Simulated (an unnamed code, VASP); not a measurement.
**Cs in VASP and in the unnamed code**

```xyz
4
Lattice="5.6081 0.0000 0.0000 -2.8041 4.8568 0.0000 0.0000 0.0000 18.3356" Properties=species:S:1:pos:R:3 pbc="T T T"
Cs    0.0000    0.0000    0.0000
Cs    0.0000    3.2379    4.5839
Cs    0.0000    0.0000    9.1678
Cs    2.8041    1.6189   13.7517
```

Change from the starting cell: equal strain along all axes, cell held, atoms relaxed: +4.5 %.

Alike in both runs: task single point; functional PBEsol; k mesh 12 × 12 × 4; occupations gaussian, width 0.1 eV; no spin polarisation.

```csv
,VASP,unnamed code
version,VASP 6.6.1,unnamed code
potentials or method,"VASP PAW PBE potentials, release 64 (Cs_sv)","scalar-relativistic, plane waves, PAW"
plane-wave cutoff (eV),520,420
valence electrons in the cell,36,36
```

```csv
,VASP,unnamed code,unnamed code less VASP
gap on the k mesh at the Fermi level (eV),none,none,-
pressure (GPa),-0.2,-0.2,+0.01
```

VASP's potentials were made for PBE, not for PBEsol. A gap of «none» marks a metal or a gap that the smearing closes. The functional is the same, so the differences come from potentials, cutoffs and numerics.

Spin-orbit coupling is off throughout.

Run times:

- unnamed code: 41 s of wall time on 1 thread of an Arm Neoverse V1, started by `dft run input.yaml --threads 1 --pin off --max-ram 2560MiB --backend cpu --events-out ev --progress --plain --runs-dir out`.

Each time is that of a single run on a host shared with other jobs, which can slow it. A run may also have computed things that aren't shown. The unnamed code was a development build.
